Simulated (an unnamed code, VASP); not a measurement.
## AlNi: VASP beside the unnamed code

```xyz
2
Lattice="1.9387 -1.9532 0.0000 1.9387 1.9532 0.0000 0.0000 0.0000 3.0994" Properties=species:S:1:pos:R:3 pbc="T T T"
Ni    1.9387    0.0000    1.5497
Al    0.0000    0.0000    0.0000
```

Alike in both runs: task single point; functional PBEsol; k mesh 8 × 8 × 7; occupations fermi-dirac, width 0.05 eV; collinear spin; fixed moment 1 μB.

|  | VASP | unnamed code |
| --- | --- | --- |
| version | VASP 6.6.1 | unnamed code |
| potentials or method | VASP PAW PBE potentials, release 64 (Ni_sv_GW, Al) | unnamed-code PAW |
| plane-wave cutoff (eV) | 690 | 420 |
| valence electrons in the cell | 21 | 21 |

|  | VASP | unnamed code | unnamed code less VASP |
| --- | --- | --- | --- |
| pressure (GPa) | 3.6 | 4.4 | +0.80 |
| traceless stress, the component that is largest in VASP (GPa) | -4.49 | -4.49 | -0.001 |
| net moment per atom (μB) | 0.50 | 0.50 | 0.000 |
| size of the moment on the site where the two differ most (μB) | 0.07 | 0.10 | +0.039 |

VASP's potentials were made for PBE, not for PBEsol. Site moments also hang on the region over which each program counts them.

Cost of the runs:

- unnamed code: 10 s of wall time on 2 threads of an AMD EPYC (Zen 3), started by `dft run input.yaml --threads 2 --pin off --max-ram 5632MiB --backend cpu --events-out ev --progress --plain --runs-dir out`.

Each run was timed once on a host shared with other jobs, which can slow it. A run may also have computed things that aren't shown. The unnamed code was a development build. These times show the scale of the cost.
